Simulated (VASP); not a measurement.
Here is a VASP 6.6.1 calculation.

The input POSCAR:

```
NiO
1.0
    0.0000000000      2.0850000000      2.0850000000
    2.0850000000      0.0000000000      2.0850000000
    2.0850000000      2.0850000000      0.0000000000
Ni O
1 1
Direct
    0.0000000000      0.0000000000      0.0000000000
    0.5000000000      0.5000000000      0.5000000000
```

The input INCAR.step1:

```
ALGO     = Normal         # electronic algorithm
EDIFF    = 1E-5           # SCF threshold, eV
ENCUT    = 660            # plane-wave cutoff, eV
GGA      = PE             # functional
GGA_COMPAT= False        
ISMEAR   = -1             # smearing method
LASPH    = True           # aspherical terms in the spheres
LCHARG   = False          # write CHGCAR
LREAL    = False          # projectors in reciprocal space
LWAVE    = True           # write WAVECAR
NBANDS   = 15             # bands
NELM     = 120            # most SCF steps
PREC     = Accurate       # precision mode
SIGMA    = 0.1            # smearing width, eV
```

INCAR.step2

```
ALGO     = Normal         # electronic algorithm
EDIFF    = 1E-6           # SCF threshold, eV
ENCUT    = 660            # plane-wave cutoff, eV
GGA_COMPAT= False        
ISIF     = 2              # what is computed and relaxed
ISMEAR   = -1             # smearing method
ISTART   = 1            
LASPH    = True           # aspherical terms in the spheres
LCHARG   = False          # write CHGCAR
LMIXTAU  = True         
LREAL    = False          # projectors in reciprocal space
LWAVE    = False          # write WAVECAR
METAGGA  = R2SCAN         # meta-GGA
NBANDS   = 15             # bands
NELM     = 120            # most SCF steps
PREC     = Accurate       # precision mode
SIGMA    = 0.1            # smearing width, eV
```

Contents of KPOINTS:

```
k-points
0
Gamma
  2 2 2
```

Potentials or basis: VASP PAW PBE potentials, release 64 (Ni, O).

The run is started by

```sh
$ cat potpaw_PBE.64/Ni/POTCAR potpaw_PBE.64/O/POTCAR > POTCAR
$ cp INCAR.step1 INCAR
$ mpirun -np 1 vasp_std > vasp.out
$ cp INCAR.step2 INCAR
$ mpirun -np 1 vasp_std > vasp.out
```

Estimate the pressure.

-16.2 GPa.

Estimate the band gap on the k mesh.

zero (band 8 reaches 9.46 eV, above the bottom of band 9 at 6.70 eV).

Caveat: the k points lie up to 1.30 Å⁻¹ apart; the PAW data sets were made with another functional, which shifts forces and pressure a little; the run has no spin polarisation; semilocal functionals often make such compounds metallic where correlation or magnetic order opens a gap, which also shifts bond lengths. With open d or f shells a metallic result of r2SCAN can be an artefact of self-interaction; +U or a hybrid may open a gap.

The r2SCAN single point behind this (2 atoms in its input) took 14 s of wall time on one MPI rank of AMD EPYC 7R43 (Zen 3). The host was shared, so the time is rough.
